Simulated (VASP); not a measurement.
# Se (Fm-3m) in VASP: notebook, part 2 of 3

VASP 6.6.1. Earlier steps stand in the parts before.

## 4. Electric field gradients, PBE

This run uses another cell than the first one, of 20.33 Å³/atom, 1.063 times its volume.

INCAR

```
SYSTEM = Se
PREC = Accurate ; ENCUT = 520
EDIFF = 1E-8 ; ISMEAR = -1
SIGMA = 0.03 ; LREAL = .False.
LASPH = .True. ; NELM = 80
ALGO = Normal ; ISIF = 2
LWAVE = .False. ; LCHARG = .False.
GGA = PE ; LEFG = .True.
NBANDS = 9
```

KPOINTS

```
regular mesh
0
Gamma
  16 16 16
  0 0 0
```

POSCAR

```
Se
1.0
    0.0000000000      2.1662468748      2.1662468748
    2.1662468748      0.0000000000      2.1662468748
    2.1662468748      2.1662468748      0.0000000000
Se
1
Direct
    0.0000000000      0.0000000000      0.0000000000
```

Potentials or basis: VASP PAW PBE potentials, release 64 (Se).

The run is started by

```console
$ cat potpaw_PBE.64/Se/POTCAR > POTCAR
$ mpirun -np 1 vasp_std > vasp.out
```

OUTCAR:

```text
SYSTEM = Se
   PREC = Accurate
   ENCUT = 520
   EDIFF = 1E-8
   ISMEAR = -1
   LREAL = .False.
   LASPH = .True.
   NELM = 80
   ISIF = 2
   GGA = PE

 ion  position               nearest neighbor table
   1  0.000  0.000  0.000-

  LATTYP: Found a face centered cubic cell.
 ALAT       =     4.3324937496

  Lattice vectors:

 A1 = (   0.0000000000,   2.1662468748,   2.1662468748)
 A2 = (   2.1662468748,   0.0000000000,   2.1662468748)
 A3 = (   2.1662468748,   2.1662468748,   0.0000000000)

Analysis of symmetry for initial positions (statically):
=====================================================================
 Subroutine PRICEL returns:
 Original cell was already a primitive cell.

 Routine SETGRP: Setting up the symmetry group for a
 face centered cubic supercell.

 Subroutine GETGRP returns: Found 48 space group operations
 (whereof 48 operations were pure point group operations)
 out of a pool of 48 trial point group operations.

The static configuration has the point symmetry O_h .

Analysis of symmetry for dynamics (positions and initial velocities):
=====================================================================
 Subroutine PRICEL returns:
 Original cell was already a primitive cell.

 Routine SETGRP: Setting up the symmetry group for a
 face centered cubic supercell.

 Subroutine GETGRP returns: Found 48 space group operations
 (whereof 48 operations were pure point group operations)
 out of a pool of 48 trial point group operations.

The dynamic configuration has the point symmetry O_h .

 Subroutine INISYM returns: Found 48 space group operations
 (whereof 48 operations are pure point group operations),
[... 145 lines left out ...]
 fundamental gap:      0.0137939302
 Fermi energy:         5.4118437602

 k-point     1 :       0.0000    0.0000    0.0000
  band No.  band energies     occupation
      1     -10.6286      2.00000
      2       8.4427      0.00000
      3       8.4427      0.00000
      4       8.4427      0.00000
      5      16.5078      0.00000
      6      17.4449      0.00000
      7      17.4449      0.00000
      8      17.4449      0.00000
      9      20.9175      0.00000
[... 265 lines left out ...]
 k-point    24 :      -0.0625    0.0625    0.0000
  band No.  band energies     occupation
      1     -10.4225      2.00000
      2       7.2459      0.00000
      3       7.9431      0.00000
      4       8.4219      0.00000
      5      16.7018      0.00000
      6      17.0511      0.00000
      7      17.6725      0.00000
      8      18.3879      0.00000
      9      21.4128      0.00000

 [... further k-points ...]
[... 5 lines left out ...]
  --------------------------------------------------------------------------------------
  -------------------------------------------------------------------------------------
  Total       -0.0012831     -0.0012831     -0.0012831     -0.0000000     -0.0000000      0.0000000
  in kB       -0.1011144     -0.1011144     -0.1011144     -0.0000000     -0.0000000      0.0000000
  external PRESSURE =      -0.1011144 kB  Pullay stress =       0.0000000 kB

 VOLUME and BASIS-vectors are now :
 -----------------------------------------------------------------------------
  energy-cutoff  :      520.00
  volume of cell :       20.33
      direct lattice vectors                 reciprocal lattice vectors
     0.000000000  2.166246875  2.166246875    -0.230813951  0.230813951  0.230813951
     2.166246875  0.000000000  2.166246875     0.230813951 -0.230813951  0.230813951
     2.166246875  2.166246875  0.000000000     0.230813951  0.230813951 -0.230813951

 POSITION                                       TOTAL-FORCE (eV/Angst)
 -----------------------------------------------------------------------------------
      0.00000      0.00000      0.00000        -0.000000      0.000000      0.000000
 -----------------------------------------------------------------------------------
    total drift:                               -0.000000     -0.000000     -0.000000

  FREE ENERGIE OF THE ION-ELECTRON SYSTEM (eV)
  ---------------------------------------------------
  free  energy   TOTEN  =        -2.7819157193 eV

  energy  without entropy=       -2.7799281848  energy(sigma->0) =       -2.78092195

 Electric field gradients (V/A^2)
---------------------------------------------------------------------
 ion       V_xx      V_yy      V_zz      V_xy      V_xz      V_yz
---------------------------------------------------------------------
   1      -0.000    -0.000    -0.000    -0.000    -0.000    -0.000
---------------------------------------------------------------------

 Electric field gradients after diagonalization (V/A^2)
 (convention: |V_zz| > |V_xx| > |V_yy|)
----------------------------------------------------------------------
 ion       V_xx      V_yy      V_zz     asymmetry (V_yy - V_xx)/ V_zz
----------------------------------------------------------------------
   1       0.000     0.000    -0.000       0.000
----------------------------------------------------------------------

           NMR quadrupolar parameters

 Cq : quadrupolar parameter    Cq=e*Q*V_zz/h
 eta: asymmetry parameters     (V_yy - V_xx)/ V_zz
 Q  : nuclear electric quadrupole moment in mb (millibarn)
----------------------------------------------------------------------
 ion       Cq(MHz)       eta       Q (mb)
----------------------------------------------------------------------
   1      -0.000       0.000       1.000
----------------------------------------------------------------------
```

OSZICAR:

```text
N       E                     dE             d eps       ncg     rms          rms(c)
DAV:   1     0.970134363311E+01    0.97013E+01   -0.28751E+03  2626   0.570E+02
DAV:   2    -0.250899921499E+01   -0.12210E+02   -0.11860E+02  3625   0.753E+01
DAV:   3    -0.278438521574E+01   -0.27539E+00   -0.26968E+00  3145   0.103E+01
DAV:   4    -0.278490732998E+01   -0.52211E-03   -0.52207E-03  3512   0.501E-01
DAV:   5    -0.278490771129E+01   -0.38131E-06   -0.38097E-06  3134   0.114E-02    0.300E+00
DAV:   6    -0.278240421446E+01    0.25035E-02   -0.33183E-03  2916   0.304E-01    0.177E+00
DAV:   7    -0.278191147498E+01    0.49274E-03   -0.53876E-03  2837   0.399E-01    0.843E-02
DAV:   8    -0.278191566182E+01   -0.41868E-05   -0.14170E-04  2958   0.724E-02    0.938E-03
DAV:   9    -0.278191582210E+01   -0.16029E-06   -0.13025E-06  3398   0.922E-03    0.405E-03
DAV:  10    -0.278191576635E+01    0.55759E-07   -0.42440E-07  3198   0.474E-03    0.137E-03
DAV:  11    -0.278191570222E+01    0.64122E-07   -0.53143E-08  2965   0.130E-03    0.250E-04
DAV:  12    -0.278191571546E+01   -0.13235E-07   -0.87146E-10  1550   0.238E-04    0.898E-05
DAV:  13    -0.278191571927E+01   -0.38127E-08   -0.16836E-10  1476   0.807E-05
   1 F= -.27819157E+01 E0= -.27809220E+01  d E =-.198753E-02
```

stdout:

```text
POSCAR found type information on POSCAR Se
 POSCAR found :  1 types and       1 ions
 scaLAPACK will be used
 LDA part: xc-table for (Slater+PW92), standard interpolation
 POSCAR, INCAR and KPOINTS ok, starting setup
 FFT: planning ... GRIDC
 FFT: planning ... GRID_SOFT
 FFT: planning ... GRID
 WAVECAR not read
 entering main loop
ion   1
```

It took 7.4 s on 1 thread of Intel Xeon 6975P-C (Granite Rapids), shared host; peak memory 0.15 GiB.

What came out:

| Quantity | Value |
| --- | --- |
| Free energy | -2.7819 eV |
| Pressure | 0.0 GPa |
| Band gap on the k mesh | zero (band 3 reaches 8.44 eV, above the bottom of band 4 at 3.19 eV) |

Levels at points of the mesh, in eV from the Fermi level:
```
           k point  band 1  band 2  band 3  band 4  band 5  band 6  band 7
(0.00, 0.00, 0.00)  -16.04    3.03    3.03    3.03   11.10   12.03   12.03
(0.50, 0.00, 0.00)  -12.85   -6.69    1.77    1.77    8.48   11.14   11.14
(0.50, 0.50, 0.00)  -11.61   -5.82   -0.80   -0.80    4.98    5.94   22.69
```

Caveat: without QUAD_EFG the Cq values of the log hold for a quadrupole moment of 1 mb, not for the nuclei.

## 5. Electric field gradients, PBE

This run uses another cell than the first one, of 20.33 Å³/atom, 1.063 times its volume.

INCAR

```
ALGO = Normal
EDIFF = 1E-8
ENCUT = 520
GGA = PE
ISIF = 2
ISMEAR = -1
LASPH = True
LCHARG = False
LEFG = True
LREAL = False
LWAVE = False
NBANDS = 9
NELM = 100
PREC = Accurate
SIGMA = 0.03
```

KPOINTS

```
k-points
0
Gamma
  16 16 16
```

POSCAR is that of step 4.

Potentials or basis: VASP PAW PBE potentials, release 64 (Se).

The run is started by

```console
$ cat potpaw_PBE.64/Se/POTCAR > POTCAR
$ mpirun -np 1 vasp_std > vasp.out
```

OUTCAR:

```text
EDIFF = 1E-8
   ENCUT = 520
   GGA = PE
   ISIF = 2
   ISMEAR = -1
   LASPH = True
   LREAL = False
   NELM = 100
   PREC = Accurate

 ion  position               nearest neighbor table
   1  0.000  0.000  0.000-

  LATTYP: Found a face centered cubic cell.
 ALAT       =     4.3324937496

  Lattice vectors:

 A1 = (   0.0000000000,   2.1662468748,   2.1662468748)
 A2 = (   2.1662468748,   0.0000000000,   2.1662468748)
 A3 = (   2.1662468748,   2.1662468748,   0.0000000000)

Analysis of symmetry for initial positions (statically):
=====================================================================
 Subroutine PRICEL returns:
 Original cell was already a primitive cell.

 Routine SETGRP: Setting up the symmetry group for a
 face centered cubic supercell.

[... 467 lines left out ...]
  in kB       -0.1011144     -0.1011144     -0.1011144     -0.0000000     -0.0000000      0.0000000
  external PRESSURE =      -0.1011144 kB  Pullay stress =       0.0000000 kB

 VOLUME and BASIS-vectors are now :
 -----------------------------------------------------------------------------
  energy-cutoff  :      520.00
  volume of cell :       20.33
      direct lattice vectors                 reciprocal lattice vectors
     0.000000000  2.166246875  2.166246875    -0.230813951  0.230813951  0.230813951
     2.166246875  0.000000000  2.166246875     0.230813951 -0.230813951  0.230813951
     2.166246875  2.166246875  0.000000000     0.230813951  0.230813951 -0.230813951

 POSITION                                       TOTAL-FORCE (eV/Angst)
 -----------------------------------------------------------------------------------
      0.00000      0.00000      0.00000        -0.000000      0.000000      0.000000
 -----------------------------------------------------------------------------------
    total drift:                               -0.000000     -0.000000     -0.000000

  FREE ENERGIE OF THE ION-ELECTRON SYSTEM (eV)
  ---------------------------------------------------
  free  energy   TOTEN  =        -2.7819157193 eV

  energy  without entropy=       -2.7799281848  energy(sigma->0) =       -2.78092195

 Electric field gradients (V/A^2)
---------------------------------------------------------------------
 ion       V_xx      V_yy      V_zz      V_xy      V_xz      V_yz
---------------------------------------------------------------------
   1      -0.000    -0.000    -0.000    -0.000    -0.000    -0.000
---------------------------------------------------------------------

 Electric field gradients after diagonalization (V/A^2)
 (convention: |V_zz| > |V_xx| > |V_yy|)
----------------------------------------------------------------------
 ion       V_xx      V_yy      V_zz     asymmetry (V_yy - V_xx)/ V_zz
----------------------------------------------------------------------
   1       0.000     0.000    -0.000       0.000
----------------------------------------------------------------------

           NMR quadrupolar parameters

 Cq : quadrupolar parameter    Cq=e*Q*V_zz/h
 eta: asymmetry parameters     (V_yy - V_xx)/ V_zz
 Q  : nuclear electric quadrupole moment in mb (millibarn)
----------------------------------------------------------------------
 ion       Cq(MHz)       eta       Q (mb)
----------------------------------------------------------------------
   1      -0.000       0.000       1.000
----------------------------------------------------------------------
```

OSZICAR:

```text
N       E                     dE             d eps       ncg     rms          rms(c)
DAV:   1     0.970134363311E+01    0.97013E+01   -0.28751E+03  2626   0.570E+02
DAV:   2    -0.250899921499E+01   -0.12210E+02   -0.11860E+02  3625   0.753E+01
DAV:   3    -0.278438521574E+01   -0.27539E+00   -0.26968E+00  3145   0.103E+01
DAV:   4    -0.278490732998E+01   -0.52211E-03   -0.52207E-03  3512   0.501E-01
DAV:   5    -0.278490771129E+01   -0.38131E-06   -0.38097E-06  3134   0.114E-02    0.300E+00
DAV:   6    -0.278240421446E+01    0.25035E-02   -0.33183E-03  2916   0.304E-01    0.177E+00
DAV:   7    -0.278191147498E+01    0.49274E-03   -0.53876E-03  2837   0.399E-01    0.843E-02
DAV:   8    -0.278191566182E+01   -0.41868E-05   -0.14170E-04  2958   0.724E-02    0.938E-03
DAV:   9    -0.278191582210E+01   -0.16029E-06   -0.13025E-06  3398   0.922E-03    0.405E-03
DAV:  10    -0.278191576635E+01    0.55759E-07   -0.42440E-07  3198   0.474E-03    0.137E-03
DAV:  11    -0.278191570222E+01    0.64122E-07   -0.53143E-08  2965   0.130E-03    0.250E-04
DAV:  12    -0.278191571546E+01   -0.13235E-07   -0.87146E-10  1550   0.238E-04    0.898E-05
DAV:  13    -0.278191571927E+01   -0.38127E-08   -0.16836E-10  1476   0.807E-05
   1 F= -.27819157E+01 E0= -.27809220E+01  d E =-.198753E-02
```

stdout:

```text
POSCAR found type information on POSCAR Se
 POSCAR found :  1 types and       1 ions
 scaLAPACK will be used
 LDA part: xc-table for (Slater+PW92), standard interpolation
 POSCAR, INCAR and KPOINTS ok, starting setup
 FFT: planning ... GRIDC
 FFT: planning ... GRID_SOFT
 FFT: planning ... GRID
 WAVECAR not read
 entering main loop
ion   1
```

Wall time 7.2 s (1 thread of Intel Xeon 6975P-C (Granite Rapids), shared host); peak memory 0.15 GiB.

Results:

```yaml
Free_energy: -2.7819 eV
Pressure: 0.0 GPa
Band_gap_on_the_k_mesh: zero (band 3 reaches 8.44 eV, above the bottom of band 4 at 3.19 eV)
```

Caveat: without QUAD_EFG the Cq values of the log hold for a quadrupole moment of 1 mb, not for the nuclei.

[end of part 2 of 3]
